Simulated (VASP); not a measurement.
# Cr (Pm-3m) in VASP: notebook

Cr is run at these levels: PBE; tasks: single point.

All numbers are computed with VASP 6.6.1; they aren't measurements. Logs are shortened: lines on timing, memory, paths and dates and some standing lists are left out, and cuts for length are marked.

## Step 1: The cell of the first run

Symmetry: Pm-3m, No. 221, cubic system. Conventional cell: a = 2.307 Å, b = 2.307 Å, c = 2.307 Å, α = 90.00°, β = 90.00°, γ = 90.00°. Within 3.0 Å of Cr (site symmetry m-3m) lie 6 Cr at 2.31 Å.

This isn't the form of Cr at room conditions, which is bcc.

## Step 2: Single point, PBE (12.28 Å³/atom)

The input, INCAR:

```
SYSTEM = Cr
PREC     = Accurate       ! precision mode
ENCUT    = 500            ! plane-wave cutoff, eV
EDIFF    = 1E-6           ! SCF threshold, eV
ISMEAR   = -1             ! smearing method
SIGMA    = 0.1            ! smearing width, eV
LREAL    = .False.        ! projectors in reciprocal space
LASPH    = .True.         ! aspherical terms in the spheres
NELM     = 120            ! most SCF steps
ALGO     = Normal         ! electronic algorithm
ISIF     = 2              ! what is computed and relaxed
LWAVE    = .False.        ! write WAVECAR
LCHARG   = .False.        ! write CHGCAR
GGA      = PE             ! functional
NBANDS   = 12             ! bands
GGA_COMPAT= .False.
```

The input, KPOINTS:

```
Automatic mesh
0
Gamma
  15 15 15
  0 0 0
```

The input, POSCAR:

```
Cr
1.0
    2.3070825747      0.0000000000      0.0000000000
    0.0000000000      2.3070825747      0.0000000000
    0.0000000000      0.0000000000      2.3070825747
Cr
1
Direct
    0.0000000000      0.0000000000      0.0000000000
```

Potentials or basis: VASP PAW PBE potentials, release 64 (Cr_pv).

The run is started by

```console
> cat potpaw_PBE.64/Cr_pv/POTCAR > POTCAR
> mpirun -np 1 vasp_std > vasp.out
```

OUTCAR:

```text
SYSTEM = Cr
   PREC = Accurate
   ENCUT = 500
   EDIFF = 1E-6
   ISMEAR = -1
   LREAL = .False.
   LASPH = .True.
   NELM = 120
   ISIF = 2
   GGA = PE

 ion  position               nearest neighbor table
   1  0.000  0.000  0.000-

  LATTYP: Found a simple cubic cell.
 ALAT       =     2.3070825747

  Lattice vectors:

 A1 = (   2.3070825747,   0.0000000000,   0.0000000000)
 A2 = (   0.0000000000,   2.3070825747,   0.0000000000)
 A3 = (   0.0000000000,   0.0000000000,   2.3070825747)

Analysis of symmetry for initial positions (statically):
=====================================================================
 Subroutine PRICEL returns:
 Original cell was already a primitive cell.

 Routine SETGRP: Setting up the symmetry group for a
 simple cubic supercell.

 Subroutine GETGRP returns: Found 48 space group operations
 (whereof 48 operations were pure point group operations)
 out of a pool of 48 trial point group operations.

The static configuration has the point symmetry O_h .

Analysis of symmetry for dynamics (positions and initial velocities):
=====================================================================
 Subroutine PRICEL returns:
 Original cell was already a primitive cell.

 Routine SETGRP: Setting up the symmetry group for a
 simple cubic supercell.

 Subroutine GETGRP returns: Found 48 space group operations
 (whereof 48 operations were pure point group operations)
 out of a pool of 48 trial point group operations.

The dynamic configuration has the point symmetry O_h .

 Subroutine INISYM returns: Found 48 space group operations
 (whereof 48 operations are pure point group operations),
 and found     1 'primitive' translations

----------------------------------------------------------------------------------------

                                     Primitive cell

  volume of cell :      12.2797

  direct lattice vectors                    reciprocal lattice vectors
     2.307082575  0.000000000  0.000000000     0.433447858  0.000000000  0.000000000
     0.000000000  2.307082575  0.000000000     0.000000000  0.433447858  0.000000000
     0.000000000  0.000000000  2.307082575     0.000000000  0.000000000  0.433447858

  length of vectors
     2.307082575  2.307082575  2.307082575     0.433447858  0.433447858  0.433447858

  position of ions in fractional coordinates (direct lattice)
     0.000000000  0.000000000  0.000000000

  ion indices of the primitive-cell ions
   primitive index   ion index
                 1           1

----------------------------------------------------------------------------------------

 KPOINTS: Automatic mesh

Automatic generation of k-mesh.
 Grid dimensions read from file:
 generate k-points for:   15   15   15

 Generating k-lattice:

  Cartesian coordinates                     Fractional coordinates (reciprocal lattice)
     0.028896524  0.000000000  0.000000000     0.066666667  0.000000000  0.000000000
     0.000000000  0.028896524  0.000000000     0.000000000  0.066666667  0.000000000
     0.000000000  0.000000000  0.028896524     0.000000000  0.000000000  0.066666667

  Length of vectors
     0.028896524  0.028896524  0.028896524

  Shift w.r.t. Gamma in fractional coordinates (k-lattice)
     0.000000000  0.000000000  0.000000000

 Subroutine IBZKPT returns following result:
 ===========================================

 Found    120 irreducible k-points:

 Following reciprocal coordinates:
            Coordinates               Weight
  0.000000  0.000000  0.000000      1.000000
  0.066667  0.000000  0.000000      6.000000
  0.133333  0.000000  0.000000      6.000000
  0.200000  0.000000  0.000000      6.000000
  0.266667  0.000000  0.000000      6.000000
  0.333333  0.000000  0.000000      6.000000
[... 16 lines left out ...]
  0.266667  0.200000  0.000000     24.000000
  0.333333  0.200000  0.000000     24.000000
 [... further k-points ...]
   k-points           NKPTS =    120   k-points in BZ     NKDIM =    120   number of bands    NBANDS=     12
   number of dos      NEDOS =    301   number of ions     NIONS =      1
   total plane-waves  NPLWV =   5832
   dimension x,y,z NGX =    18 NGY =   18 NGZ =   18
   dimension x,y,z NGXF=    36 NGYF=   36 NGZF=   36
   ions per type =               1
   NGX,Y,Z   is equivalent  to a cutoff of  12.97, 12.97, 12.97 a.u.
   NGXF,Y,Z  is equivalent  to a cutoff of  25.94, 25.94, 25.94 a.u.
 SYSTEM =  Cr
   PREC   = accura    normal or accurate (medium, high low for compatibility)
   ISTART =      0    job   : 0-new  1-cont  2-samecut
   ICHARG =      2    charge: 1-file 2-atom 10-const
   ISPIN  =      1    spin polarized calculation?
   LNONCOLLINEAR =      F non collinear calculations
   LSORBIT =      F    spin-orbit coupling
   LASPH  =      T    aspherical Exc in radial PAW
   ENCUT  =  500.0 eV  36.75 Ry    6.06 a.u.   4.21  4.21  4.21*2*pi/ulx,y,z
   NELM   =    120;   NELMIN=  2; NELMDL= -5     # of ELM steps
   EDIFF  = 0.1E-05   stopping-criterion for ELM
   LREAL  =      F    real-space projection
   EDIFFG = 0.1E-04   stopping-criterion for IOM
   NSW    =      0    number of steps for IOM
   IBRION =     -1    ionic relax: 0-MD 1-quasi-New 2-CG
   NFREE  =      0    steps in history (QN), initial steepest desc. (CG)
   ISIF   =      2    stress and relaxation
   ISYM   =      2    0-nonsym 1-usesym 2-fastsym
   POTIM  = 0.5000    time-step for ionic-motion
   TEBEG  =    0.0;   TEEND  =   0.0 temperature during run
   PSTRESS=    0.0 pullay stress
   NELECT =      12.0000    total number of electrons
   NUPDOWN=      -1.0000    fix difference up-down
   EMIN   =  10.00;   EMAX   =-10.00  energy-range for DOS
   EFERMI =   0.00;   METHOD = LEGACY
   ISMEAR =    -1;   SIGMA  =   0.10  broadening in eV -4-tet -1-fermi 0-gaus
   EFERMI_NEDOS =   21; number of points for ismear=-14 and -15
   IALGO  =     38    algorithm
   IMIX   =      4    mixing-type and parameters
     AMIX     =   0.40;   BMIX     =  1.00
     AMIX_MAG =   1.60;   BMIX_MAG =  1.00
  volume/ion in A,a.u.               =      12.28        82.87
  Fermi-wavevector in a.u.,A,eV,Ry     =   1.624571  3.069995 35.908930  2.639232
  Thomas-Fermi vector in A             =   2.717836
   LORBIT       =      0    0 simple, 1 ext, 2 COOP (PROOUT), +10 PAW based schemes
   GGA     = PE    functional components
   LHFCALC =     F    Hartree Fock is set to
   AEXX    =    0.0000 exact exchange contribution
   IVDW    =     0    specifies the selected vdW correction
   LEPSILON=     F    determine dielectric tensor
   LRPA    =     F    only Hartree local field effects (RPA)
 non-spin polarized calculation
  energy-cutoff  :      500.00
  volume of cell :       12.28
 maximum number of plane-waves:       320
 NGX is ok and might be reduce to    18

 number of electron      11.9999990 magnetization

 Free energy of the ion-electron system (eV)
  ---------------------------------------------------
  ext. energy  EPLUGINS =         0.00000000
  ---------------------------------------------------
  free energy    TOTEN  =        -8.50052295 eV

  energy without entropy =       -8.45083986  energy(sigma->0) =       -8.47568141

 E-fermi :  10.2051     XC(G=0): -13.1871

 val. band max:       10.1998357143   @ k =   0.4667   0.3333   0.2000
 cond. band min:      10.2061228690   @ k =   0.4000   0.2667   0.0667
 fundamental gap:      0.0062871547
 Fermi energy:        10.2051273126

 k-point     1 :       0.0000    0.0000    0.0000
  band No.  band energies     occupation
      1     -32.2493      2.00000
      2     -32.2493      2.00000
      3     -32.2493      2.00000
      4       2.7138      2.00000
      5       6.8707      2.00000
      6       6.8707      2.00000
      7      12.8251      0.00000
      8      12.8251      0.00000
      9      12.8251      0.00000
     10      17.7865      0.00000
     11      30.3431      0.00000
     12      30.3431      0.00000

 k-point     2 :       0.0667    0.0000    0.0000
  band No.  band energies     occupation
      1     -32.3022      2.00000
      2     -32.2449      2.00000
      3     -32.2449      2.00000
      4       2.8611      2.00000
      5       6.9031      2.00000
      6       6.9809      2.00000
      7      12.7203      0.00000
      8      12.7203      0.00000
      9      12.8331      0.00000
     10      17.7864      0.00000
     11      29.0328      0.00000
     12      30.5677      0.00000

 k-point     3 :       0.1333    0.0000    0.0000
  band No.  band energies     occupation
      1     -32.4498      2.00000
      2     -32.2322      2.00000
      3     -32.2322      2.00000
      4       3.2858      2.00000
      5       6.9959      2.00000
      6       7.3001      2.00000
      7      12.4333      0.00000
      8      12.4333      0.00000
      9      12.8559      0.00000
     10      17.7863      0.00000
     11      26.6378      0.00000
     12      31.2153      0.00000
[... 286 lines left out ...]
 k-point    23 :       0.2667    0.2000    0.0000
  band No.  band energies     occupation
      1     -32.8568      2.00000
      2     -32.5907      2.00000
      3     -32.1572      2.00000
      4       5.6476      2.00000
      5       7.8135      2.00000
      6       8.9601      1.99999
      7      11.1426      0.00017
      8      11.7032      0.00000
      9      12.2206      0.00000
     10      17.7859      0.00000
     11      22.8223      0.00000
     12      26.5702      0.00000

 k-point    24 :       0.3333    0.2000    0.0000
  band No.  band energies     occupation
      1     -33.0779      2.00000
      2     -32.5656      2.00000
      3     -32.1370      2.00000
      4       6.2932      2.00000
      5       7.8998      2.00000
      6       9.2135      1.99990
      7      11.3402      0.00002
      8      11.4993      0.00000
      9      12.2684      0.00000
     10      17.7853      0.00000
     11      20.8105      0.00000
     12      27.4146      0.00000

 [... further k-points ...]

------------------------ aborting loop because EDIFF is reached ----------------------------------------

  FORCE on cell =-STRESS in cart. coord.  units (eV):
  Direction    XX          YY          ZZ          XY          YZ          ZX
  --------------------------------------------------------------------------------------
  -------------------------------------------------------------------------------------
  Total        0.6800514      0.6800514      0.6800514      0.0000000      0.0000000     -0.0000000
  in kB       88.7284461     88.7284461     88.7284461      0.0000000      0.0000000     -0.0000000
  external PRESSURE =      88.7284461 kB  Pullay stress =       0.0000000 kB

 VOLUME and BASIS-vectors are now :
 -----------------------------------------------------------------------------
  energy-cutoff  :      500.00
  volume of cell :       12.28
      direct lattice vectors                 reciprocal lattice vectors
     2.307082575  0.000000000  0.000000000     0.433447858  0.000000000  0.000000000
     0.000000000  2.307082575  0.000000000     0.000000000  0.433447858  0.000000000
     0.000000000  0.000000000  2.307082575     0.000000000  0.000000000  0.433447858

 POSITION                                       TOTAL-FORCE (eV/Angst)
 -----------------------------------------------------------------------------------
      0.00000      0.00000      0.00000         0.000000      0.000000      0.000000
 -----------------------------------------------------------------------------------
    total drift:                                0.000000      0.000000      0.000000

  FREE ENERGIE OF THE ION-ELECTRON SYSTEM (eV)
  ---------------------------------------------------
  free  energy   TOTEN  =        -8.5005229476 eV

  energy  without entropy=       -8.4508398647  energy(sigma->0) =       -8.47568141
```

It took 12 s on 1 thread of Intel Xeon 8481C, shared host; peak memory 0.13 GiB.

What came out:

```yaml
Free_energy: -8.5005 eV
Pressure: 8.9 GPa
Band_gap_on_the_k_mesh: zero (bands 6 and 7 overlap by 1.82 eV)
```

Caveat: the cell stands under pressure; the run has no spin polarisation.

## Step 3: Single point, PBE, non-collinear spin, zero start, spin-orbit coupling

This run uses another cell than the first one, of 12.79 Å³/atom.

The input, INCAR:

```
SYSTEM = Cr
PREC = Accurate
ENCUT = 500
EDIFF = 1E-6
ISMEAR = -1
SIGMA = 0.1
LREAL = .False.
LASPH = .True.
NELM = 200
ALGO = Normal
ISIF = 2
LWAVE = .False.
LCHARG = .False.
MAGMOM = 0 0 0
LORBIT = 11
LSORBIT = .True.
GGA_COMPAT = .False.
LORBMOM = .True.
LMAXMIX = 4
GGA = PE
NBANDS = 23
```

The input, KPOINTS:

```
regular mesh
0
Gamma
  13 13 13
  0 0 0
```

The input, POSCAR:

```
Cr
1.0
    2.3386903733      0.0000000000      0.0000000000
    0.0000000000      2.3386903733      0.0000000000
    0.0000000000      0.0000000000      2.3386903733
Cr
1
Direct
    0.0000000000      0.0000000000      0.0000000000
```

Potentials or basis: VASP PAW PBE potentials, release 64 (Cr_pv).

The run is started by

```console
> cat potpaw_PBE.64/Cr_pv/POTCAR > POTCAR
> mpirun -np 1 vasp_ncl > vasp.out
```

Wall time 57 s (1 thread of Intel Xeon (Emerald Rapids), shared host); peak memory 0.16 GiB.

Results (log left out):

- Free energy: -8.5403 eV
- Pressure: -0.3 GPa
- Net moment: 0.00 μB per cell
- Valence electrons inside the program's atomic spheres: Cr 11.08

Moments on the atoms (μB; x, y, z):
```
Cr  0.00 0.00 0.00
```

## Step 4: Single point, PBE (14.33 Å³/atom)

This run uses another cell than the first one, of 14.33 Å³/atom.

The input, INCAR:

```
SYSTEM = Cr
PREC = Accurate
ENCUT = 500
EDIFF = 1E-6
ISMEAR = -1
SIGMA = 0.1
LREAL = .FALSE.
LASPH = .TRUE.
NELM = 120
ALGO = Normal
ISIF = 2
LWAVE = .FALSE.
LCHARG = .FALSE.
GGA = PE
NBANDS = 12
GGA_COMPAT = .FALSE.
```

The input, KPOINTS:

```
regular mesh
0
G
  15 15 15
  0 0 0
```

The input, POSCAR:

```
Cr
1.0
    2.4287271939      0.0000000000      0.0000000000
    0.0000000000      2.4287271939      0.0000000000
    0.0000000000      0.0000000000      2.4287271939
Cr
1
Direct
    0.0000000000      0.0000000000      0.0000000000
```

The run is started by

```console
> cat potpaw_PBE.64/Cr_pv/POTCAR > POTCAR
> mpirun -np 1 vasp_std > vasp.out
```

Run time: 16 s. Hardware: 1 thread of Intel Xeon 8481C, shared host; peak memory 0.13 GiB.

The run converged. Its results:

| Item | Value |
| --- | --- |
| Free energy | -8.4308 eV |
| Pressure | -16.7 GPa |
| Band gap on the k mesh | zero (bands 6 and 7 overlap by 1.46 eV) |

Levels at points of the mesh, in eV from the Fermi level:
```csv
k point,band 4,band 5,band 6,band 7,band 8,band 9
"(0.00, 0.00, 0.00)",-6.91,-2.72,-2.72,2.13,2.13,2.13
```

Caveat: the cell stands under tension; the run has no spin polarisation.

## Step 5: Summary

```tsv
spin	cell	k mesh	gap on the mesh (eV)	pressure (GPa)
off	a = 2.307 Å, 1 atom	15 × 15 × 15	none	8.9
non-collinear, zero start, SOC	a = 2.339 Å, 1 atom	13 × 13 × 13	-	-0.3
off	a = 2.429 Å, 1 atom	15 × 15 × 15	none	-16.7
```

Alike in all rows: task single point; level PBE; potentials or basis VASP PAW PBE potentials, release 64 (Cr_pv); cutoff (eV) 500; smearing fermi-dirac 0.1 eV.

Caveats: the cell stands under pressure (at least some runs); the cell stands under tension (at least some runs).

Total energies depend on the potentials used, so only differences within one code and one set of settings carry meaning.
